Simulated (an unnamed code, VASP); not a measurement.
**Two plane-wave programs on La3ScAs4**

The input POSCAR:

```
La3ScAs4
1.0
    5.9378137819      0.0000000000      0.0000000000
    0.0000000000      5.9378137819      0.0000000000
    0.0000000000      0.0000000000      5.9378137819
Sc As La
1 4 3
Direct
    0.0000000000      0.0000000000      0.0000000000
    0.5000000000      0.5000000000      0.5000000000
    0.0000000000      0.0000000000      0.5000000000
    0.0000000000      0.5000000000      0.0000000000
    0.5000000000      0.0000000000      0.0000000000
    0.5000000000      0.5000000000      0.0000000000
    0.5000000000      0.0000000000      0.5000000000
    0.0000000000      0.5000000000      0.5000000000
```

The input INCAR.step1:

```
SYSTEM = La3ScAs4
PREC = Accurate
ENCUT = 520
ISMEAR = -1
SIGMA = 0.02
LREAL = .FALSE.
LASPH = .TRUE.
NELM = 60
NBANDS = 42
GGA = PE
ALGO = Normal
EDIFF = 1E-4
LWAVE = .TRUE.
LCHARG = .FALSE.
```

Contents of INCAR.step2:

```
SYSTEM = La3ScAs4
PREC = Accurate
ENCUT = 520
EDIFF = 1E-6
ISMEAR = -1
SIGMA = 0.02
LREAL = .FALSE.
LASPH = .TRUE.
NELM = 60
ALGO = Normal
ISIF = 2
LWAVE = .FALSE.
LCHARG = .TRUE.
METAGGA = R2SCAN
LMIXTAU = .TRUE.
LELF = .TRUE.
LVHAR = .TRUE.
NBANDS = 42
ISTART = 1
```

File KPOINTS:

```
regular mesh
0
G
  4 4 4
  0 0 0
```

Input for the unnamed code:

```yaml
crystal:
  lattice:
    - [5.9378137819, 0.0, 0.0]
    - [0.0, 5.9378137819, 0.0]
    - [0.0, 0.0, 5.9378137819]
  atoms:
    - { symbol: Sc, position: [0.0, 0.0, 0.0] }
    - { symbol: As, position: [0.5, 0.5, 0.5] }
    - { symbol: La, position: [0.5, 0.5, 0.0] }
    - { symbol: As, position: [0.0, 0.0, 0.5] }
    - { symbol: La, position: [0.5, 0.0, 0.5] }
    - { symbol: As, position: [0.0, 0.5, 0.0] }
    - { symbol: La, position: [0.0, 0.5, 0.5] }
    - { symbol: As, position: [0.5, 0.0, 0.0] }
kpoints:
  mp_grid: { grid: [4, 4, 4] }
hamiltonian:
  xc: r2scan
scf:
  occupations: { method: fermi_dirac, width: 0.02 }
  n_extra_bands: 6
output:
  forces: true
  stress: true
  eigenvalues: true
```

Alike in both runs: task single point; functional r2SCAN; k mesh 4 × 4 × 4; occupations fermi-dirac, width 0.02 eV; no spin polarisation.

```csv
,VASP,unnamed code
version,VASP 6.6.1,unnamed code
potentials or method,"VASP PAW PBE potentials, release 64 (Sc_sv, As, La)","plane waves, PAW"
plane-wave cutoff (eV),520,500
valence electrons in the cell,64,104
```

```csv
,VASP,unnamed code,unnamed code less VASP
pressure (GPa),4.9,5.0,+0.09
```

VASP's potentials were made for PBE, not for r2SCAN. VASP's potentials hold 64 valence electrons a cell and the unnamed code's 104, so a difference there can come from the potentials and not from the codes.

Neither program's run includes spin-orbit coupling.

Cost of the runs:

|  | unnamed code | VASP |
| --- | --- | --- |
| wall time | 13 s | not given |
| run on | 2 threads | 1 core |
| processor | Arm Neoverse V1 | Intel Xeon 8259CL |
| launch command | `dft run input.yaml --threads 2 --pin off --max-ram 3686MiB --backend cpu --events-out ev --progress --plain --runs-dir out` | `mpirun -np 1 vasp_std > vasp.out` |

Each time is that of a single run on a host shared with other jobs, which can slow it. A time includes anything else that the run computed. The unnamed code was a development build.
